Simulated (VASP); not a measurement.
A run of VASP 6.6.1:

INCAR

```
SYSTEM = AlN
PREC = Accurate ; ENCUT = 600
EDIFF = 1E-6 ; ISMEAR = 0
SIGMA = 0.01 ; LREAL = .False.
LASPH = .True. ; NELM = 120
ALGO = Normal ; ISIF = 2
LWAVE = .False. ; LCHARG = .True.
GGA = PS ; LELF = .True.
LVHAR = .True. ; NBANDS = 16
GGA_COMPAT = .False.
```

File KPOINTS:

```
regular mesh
0
Gamma
  6 6 2
  0 0 0
```

File POSCAR:

```
AlN
1.0
    3.1066945025      0.0000000000      0.0000000000
   -1.5533472512      2.6904763609      0.0000000000
    0.0000000000      0.0000000000      4.9785885509
Al N
2 2
Direct
    0.3333333333      0.6666666667     -0.0007956041
    0.6666666667      0.3333333333      0.4992043959
    0.3333333333      0.6666666667      0.3807956041
    0.6666666667      0.3333333333      0.8807956041
```

Potentials or basis: VASP PAW PBE potentials, release 64 (Al, N).

Launch:

```sh
$ cat potpaw_PBE.64/Al/POTCAR potpaw_PBE.64/N/POTCAR > POTCAR
$ mpirun -np 1 vasp_std > vasp.out
```

Hardware: 1 thread of Intel(R) Xeon(R) Platinum 8259CL CPU @ 2.50GHz (Skylake/Cascade Lake), with other jobs on the host.

Task: Estimate the wall time of this run.

Result: Run time: 12 s on 1 thread of Intel(R) Xeon(R) Platinum 8259CL CPU @ 2.50GHz (Skylake/Cascade Lake), on a shared host, peak memory 0.17 GiB. Counts: scf iterations 12, k points 14.
